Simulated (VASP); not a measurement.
# SiGe (P1) in VASP: single point with PBEsol

Aim: the single point of SiGe with PBEsol.

All numbers are computed with VASP 6.6.1; they aren't measurements. Logs are shortened: lines on timing, memory, paths and dates and some standing lists are left out, and cuts for length are marked.

## (1) The cell of the first run

The typed cell holds 16 atoms: a = 7.372 Å, b = 7.372 Å, c = 6.131 Å, α = 90.00°, β = 90.00°, γ = 120.00°.

## (2) Single point, PBEsol

Input file INCAR:

```
PREC = Accurate ; ENCUT = 410
EDIFF = 1E-6 ; ISMEAR = -1
SIGMA = 0.02 ; LREAL = F
LASPH = T ; NELM = 120
ALGO = Normal ; ISIF = 2
LWAVE = F ; LCHARG = F
GGA = PS ; NBANDS = 86
GGA_COMPAT = F
```

Input file KPOINTS:

```
Automatic mesh
0
Gamma
  3 3 3
```

Input file POSCAR:

```
SiGe
1.0
    7.3724875181     -0.0000000001      0.0000000000
   -3.6862437590      6.3847614798      0.0000000000
    0.0000000000      0.0000000000      6.1306785651
Ge Si
8 8
Direct
    0.0125464508      0.0013446078      0.0171116458
    0.0078766878      0.0016265290      0.5045413762
   -0.0055108947      0.5052058734     -0.0033542780
   -0.0163748995      0.4832185211      0.4917292544
    0.5045363627     -0.0093922068      0.0045693148
    0.5063988620      0.0072131121      0.4977551779
    0.4802917361      0.5079785690     -0.0126149168
    0.5077742259      0.5031013312      0.5040194111
    0.1751606394      0.3398029835      0.2684167801
    0.3438309822      0.1689084241      0.7373792235
    0.1655356377      0.8241352503      0.2570947055
    0.3278209050      0.6705412588      0.7291367428
    0.6509372439      0.3326260514      0.2341140519
    0.8414762056      0.1623958864      0.7595082584
    0.6637759303      0.8281228699      0.2566737080
    0.8378279198      0.6727004624      0.7479601077
```

Potentials or basis: VASP PAW PBE potentials, release 64 (Ge_d, Si).

Started as:

```sh
$ cat potpaw_PBE.64/Ge_d/POTCAR potpaw_PBE.64/Si/POTCAR > POTCAR
$ mpirun -np 1 vasp_std > vasp.out
```

OUTCAR:

```text
PREC = Accurate
   ENCUT = 410
   EDIFF = 1E-6
   ISMEAR = -1
   LREAL = F
   LASPH = T
   NELM = 120
   ISIF = 2
   GGA = PS

 ion  position               nearest neighbor table
   1  0.013  0.001  0.017-  11 2.57  14 2.64   9 2.65  15 2.67  16 2.67  10 2.72
   2  0.008  0.002  0.505-  10 2.58  16 2.58   9 2.60  14 2.61  11 2.62  15 2.67
   3  0.994  0.505  0.997-  16 2.57  11 2.59  14 2.63  13 2.63  12 2.69   9 2.77
   4  0.984  0.483  0.492-   9 2.55  11 2.61  14 2.63  12 2.64  13 2.65  16 2.66
   5  0.505  0.991  0.005-  15 2.57  13 2.60  14 2.62  12 2.65  11 2.66  10 2.72
   6  0.506  0.007  0.498-  10 2.54  12 2.58  15 2.61  11 2.63  13 2.64  14 2.68
[... 8 lines left out ...]
  15  0.664  0.828  0.257-   8 2.57   5 2.57   6 2.61   7 2.63   1 2.67   2 2.67
  16  0.838  0.673  0.748-   3 2.57   2 2.58   8 2.58   4 2.66   1 2.67   7 2.72

  LATTYP: Found a hexagonal cell.
 ALAT       =     7.3724875181
 C/A-ratio  =     0.8315617422

  Lattice vectors:

 A1 = (   7.3724875181,  -0.0000000001,   0.0000000000)
 A2 = (  -3.6862437590,   6.3847614798,   0.0000000000)
 A3 = (   0.0000000000,   0.0000000000,   6.1306785651)

Analysis of symmetry for initial positions (statically):
=====================================================================
 Subroutine PRICEL returns:
 Original cell was already a primitive cell.

 Routine SETGRP: Setting up the symmetry group for a
 hexagonal supercell.

 Subroutine GETGRP returns: Found  1 space group operations
 (whereof  1 operations were pure point group operations)
 out of a pool of 24 trial point group operations.

The static configuration has the point symmetry C_1 .

Analysis of symmetry for dynamics (positions and initial velocities):
=====================================================================
 Subroutine PRICEL returns:
 Original cell was already a primitive cell.

 Routine SETGRP: Setting up the symmetry group for a
 hexagonal supercell.

 Subroutine GETGRP returns: Found  1 space group operations
 (whereof  1 operations were pure point group operations)
 out of a pool of 24 trial point group operations.

The dynamic configuration has the point symmetry C_1 .

 Subroutine INISYM returns: Found  1 space group operations
 (whereof  1 operations are pure point group operations),
 and found     1 'primitive' translations

----------------------------------------------------------------------------------------

                                     Primitive cell

  volume of cell :     288.5807

  direct lattice vectors                    reciprocal lattice vectors
     7.372487518 -0.000000000  0.000000000     0.135639429  0.078311461  0.000000000
    -3.686243759  6.384761480  0.000000000     0.000000000  0.156622922  0.000000000
     0.000000000  0.000000000  6.130678565     0.000000000  0.000000000  0.163114081

  length of vectors
     7.372487518  7.372487518  6.130678565     0.156622922  0.156622922  0.163114081

  position of ions in fractional coordinates (direct lattice)
     0.012546451  0.001344608  0.017111646
     0.007876688  0.001626529  0.504541376
     0.994489105  0.505205873  0.996645722
     0.983625100  0.483218521  0.491729254
     0.504536363  0.990607793  0.004569315
     0.506398862  0.007213112  0.497755178
[... 8 lines left out ...]
     0.663775930  0.828122870  0.256673708
     0.837827920  0.672700462  0.747960108

  ion indices of the primitive-cell ions
   primitive index   ion index
                 1           1
                 2           2
                 3           3
                 4           4
                 5           5
                 6           6
[... 8 lines left out ...]
                15          15
                16          16

----------------------------------------------------------------------------------------

 KPOINTS: Automatic mesh

Automatic generation of k-mesh.
 Grid dimensions read from file:
 generate k-points for:    3    3    3

 Generating k-lattice:

  Cartesian coordinates                     Fractional coordinates (reciprocal lattice)
     0.045213143  0.026103820  0.000000000     0.333333333  0.000000000  0.000000000
     0.000000000  0.052207641  0.000000000    -0.000000000  0.333333333  0.000000000
     0.000000000  0.000000000  0.054371360     0.000000000  0.000000000  0.333333333

  Length of vectors
     0.052207641  0.052207641  0.054371360

  Shift w.r.t. Gamma in fractional coordinates (k-lattice)
     0.000000000  0.000000000  0.000000000

 Subroutine IBZKPT returns following result:
 ===========================================

 Found     14 irreducible k-points:

 Following reciprocal coordinates:
            Coordinates               Weight
  0.000000  0.000000  0.000000      1.000000
  0.333333  0.000000  0.000000      2.000000
  0.000000  0.333333  0.000000      2.000000
 -0.333333  0.333333  0.000000      2.000000
  0.333333  0.333333  0.000000      2.000000
  0.000000  0.000000  0.333333      2.000000
  0.333333  0.000000  0.333333      2.000000
  0.000000  0.333333  0.333333      2.000000
 -0.333333  0.333333  0.333333      2.000000
 -0.333333  0.000000  0.333333      2.000000
  0.000000 -0.333333  0.333333      2.000000
  0.333333 -0.333333  0.333333      2.000000
  0.333333  0.333333  0.333333      2.000000
 -0.333333 -0.333333  0.333333      2.000000
   k-points           NKPTS =     14   k-points in BZ     NKDIM =     14   number of bands    NBANDS=     86
   number of dos      NEDOS =    301   number of ions     NIONS =     16
   total plane-waves  NPLWV = 100000
   dimension x,y,z NGX =    50 NGY =   50 NGZ =   40
   dimension x,y,z NGXF=   100 NGYF=  100 NGZF=   80
   ions per type =               8   8
   NGX,Y,Z   is equivalent  to a cutoff of  11.27, 11.27, 10.85 a.u.
   NGXF,Y,Z  is equivalent  to a cutoff of  22.55, 22.55, 21.69 a.u.
 SYSTEM =  unknown system
   PREC   = accura    normal or accurate (medium, high low for compatibility)
   ISTART =      0    job   : 0-new  1-cont  2-samecut
   ICHARG =      2    charge: 1-file 2-atom 10-const
   ISPIN  =      1    spin polarized calculation?
   LNONCOLLINEAR =      F non collinear calculations
   LSORBIT =      F    spin-orbit coupling
   LASPH  =      T    aspherical Exc in radial PAW
   ENCUT  =  410.0 eV  30.13 Ry    5.49 a.u.  12.17 12.17 10.12*2*pi/ulx,y,z
   NELM   =    120;   NELMIN=  2; NELMDL= -5     # of ELM steps
   EDIFF  = 0.1E-05   stopping-criterion for ELM
   LREAL  =      F    real-space projection
   EDIFFG = 0.1E-04   stopping-criterion for IOM
   NSW    =      0    number of steps for IOM
   IBRION =     -1    ionic relax: 0-MD 1-quasi-New 2-CG
   NFREE  =      0    steps in history (QN), initial steepest desc. (CG)
   ISIF   =      2    stress and relaxation
   ISYM   =      2    0-nonsym 1-usesym 2-fastsym
   POTIM  = 0.5000    time-step for ionic-motion
   TEBEG  =    0.0;   TEEND  =   0.0 temperature during run
   PSTRESS=    0.0 pullay stress
   NELECT =     144.0000    total number of electrons
   NUPDOWN=      -1.0000    fix difference up-down
   EMIN   =  10.00;   EMAX   =-10.00  energy-range for DOS
   EFERMI =   0.00;   METHOD = LEGACY
   ISMEAR =    -1;   SIGMA  =   0.02  broadening in eV -4-tet -1-fermi 0-gaus
   EFERMI_NEDOS =   21; number of points for ismear=-14 and -15
   IALGO  =     38    algorithm
   IMIX   =      4    mixing-type and parameters
     AMIX     =   0.40;   BMIX     =  1.00
     AMIX_MAG =   1.60;   BMIX_MAG =  1.00
  volume/ion in A,a.u.               =      18.04       121.71
  Fermi-wavevector in a.u.,A,eV,Ry     =   1.298494  2.453798 22.940597  1.686086
  Thomas-Fermi vector in A             =   2.429819
   LORBIT       =      0    0 simple, 1 ext, 2 COOP (PROOUT), +10 PAW based schemes
   GGA     = PS    functional components
   LHFCALC =     F    Hartree Fock is set to
   AEXX    =    0.0000 exact exchange contribution
   IVDW    =     0    specifies the selected vdW correction
   LEPSILON=     F    determine dielectric tensor
   LRPA    =     F    only Hartree local field effects (RPA)
 non-spin polarized calculation
  energy-cutoff  :      410.00
  volume of cell :      288.58
 maximum number of plane-waves:      5443
 NGX is ok and might be reduce to    50
   NGX = 25   NGY = 25   NGZ = 21

 number of electron     144.0000025 magnetization

 Free energy of the ion-electron system (eV)
  ---------------------------------------------------
  ext. energy  EPLUGINS =         0.00000000
  ---------------------------------------------------
  free energy    TOTEN  =       -80.10279163 eV

  energy without entropy =      -80.09887755  energy(sigma->0) =      -80.10083459

 E-fermi :   6.9944     XC(G=0): -10.8949

 val. band max:        6.9658656883   @ k =   0.3333   0.3333   0.0000
 cond. band min:       7.0184994835   @ k =   0.0000   0.0000   0.3333
 fundamental gap:      0.0526337952
 Fermi energy:         6.9943692855

 k-point     1 :       0.0000    0.0000    0.0000
  band No.  band energies     occupation
      1     -17.5761      2.00000
      2     -17.5711      2.00000
      3     -17.5691      2.00000
      4     -17.5645      2.00000
      5     -17.5602      2.00000
      6     -17.5590      2.00000
[... 76 lines left out ...]
     83       9.8969      0.00000
     84       9.9362      0.00000

 k-point     2 :       0.3333    0.0000    0.0000
  band No.  band energies     occupation
      1     -17.5750      2.00000
      2     -17.5715      2.00000
      3     -17.5691      2.00000
      4     -17.5643      2.00000
      5     -17.5591      2.00000
      6     -17.5570      2.00000
[... 1033 lines left out ...]
     83      10.5684      0.00000
     84      10.6264      0.00000

 k-point    14 :      -0.3333   -0.3333    0.3333
  band No.  band energies     occupation
      1     -17.5600      2.00000
      2     -17.5543      2.00000
      3     -17.5522      2.00000
      4     -17.5511      2.00000
      5     -17.5485      2.00000
      6     -17.5473      2.00000
[... 76 lines left out ...]
     83      10.5496      0.00000
     84      10.6258      0.00000
 [bands above 84 left out]

------------------------ aborting loop because EDIFF is reached ----------------------------------------

  FORCE on cell =-STRESS in cart. coord.  units (eV):
  Direction    XX          YY          ZZ          XY          YZ          ZX
  --------------------------------------------------------------------------------------
  -------------------------------------------------------------------------------------
  Total       -1.6778001     -1.0724019     -4.2506474     -0.7849614     -0.1760547      0.2322062
  in kB       -9.3150143     -5.9538910    -23.5992602     -4.3580442     -0.9774418      1.2891908
  external PRESSURE =     -12.9560552 kB  Pullay stress =       0.0000000 kB

 VOLUME and BASIS-vectors are now :
 -----------------------------------------------------------------------------
  energy-cutoff  :      410.00
  volume of cell :      288.58
      direct lattice vectors                 reciprocal lattice vectors
     7.372487518 -0.000000000  0.000000000     0.135639429  0.078311461  0.000000000
    -3.686243759  6.384761480  0.000000000     0.000000000  0.156622922  0.000000000
     0.000000000  0.000000000  6.130678565     0.000000000  0.000000000  0.163114081

 POSITION                                       TOTAL-FORCE (eV/Angst)
 -----------------------------------------------------------------------------------
      0.08754      0.00859      0.10491        -0.054302      0.051118     -0.050758
      0.05208      0.01038      3.09318        -0.073300     -0.029573      0.124095
      5.46955      3.22562      6.11011         0.098403     -0.150572     -0.057329
      5.47050      3.08523      3.01463        -0.088633      0.013955      0.094675
      0.06807      6.32479      0.02801        -0.177894      0.074006     -0.205413
      3.70683      0.04605      3.05158         0.132697      0.003684     -0.057942
[... 8 lines left out ...]
      1.84102      5.28737      1.57358         0.254002      0.146871     -0.065653
      3.69714      4.29503      4.58550        -0.082274     -0.043489      0.093067
 -----------------------------------------------------------------------------------
    total drift:                                0.000157      0.001391      0.002179

  FREE ENERGIE OF THE ION-ELECTRON SYSTEM (eV)
  ---------------------------------------------------
  free  energy   TOTEN  =       -80.1027916325 eV

  energy  without entropy=      -80.0988775459  energy(sigma->0) =      -80.10083459
```

Wall time 7.8 min (1 thread of Intel Xeon 8259CL, shared host); peak memory 0.4 GiB.

What came out:

| Quantity | Value |
| --- | --- |
| Free energy | -80.1028 eV |
| Pressure | -1.3 GPa |
| Largest force | 0.458 eV/Å |
| Band gap on the k mesh | zero (band 72 reaches 7.88 eV, above the bottom of band 73 at 6.66 eV) |

Forces on the atoms (eV/Å):
```
Ge  -0.054  0.051 -0.051
Ge  -0.073 -0.030  0.124
Ge   0.098 -0.151 -0.057
Ge  -0.089  0.014  0.095
Ge  -0.178  0.074 -0.205
Ge   0.133  0.004 -0.058
Ge   0.236 -0.078  0.092
Ge   0.080  0.059 -0.121
Si  -0.161 -0.141 -0.345
Si  -0.154 -0.056  0.428
Si   0.124  0.112 -0.080
Si  -0.176 -0.044  0.177
Si   0.157  0.043 -0.044
Si  -0.115  0.038  0.018
Si   0.254  0.147 -0.066
Si  -0.082 -0.043  0.093
```

Caveat: the PAW data sets were made with another functional, which shifts forces and pressure a little.
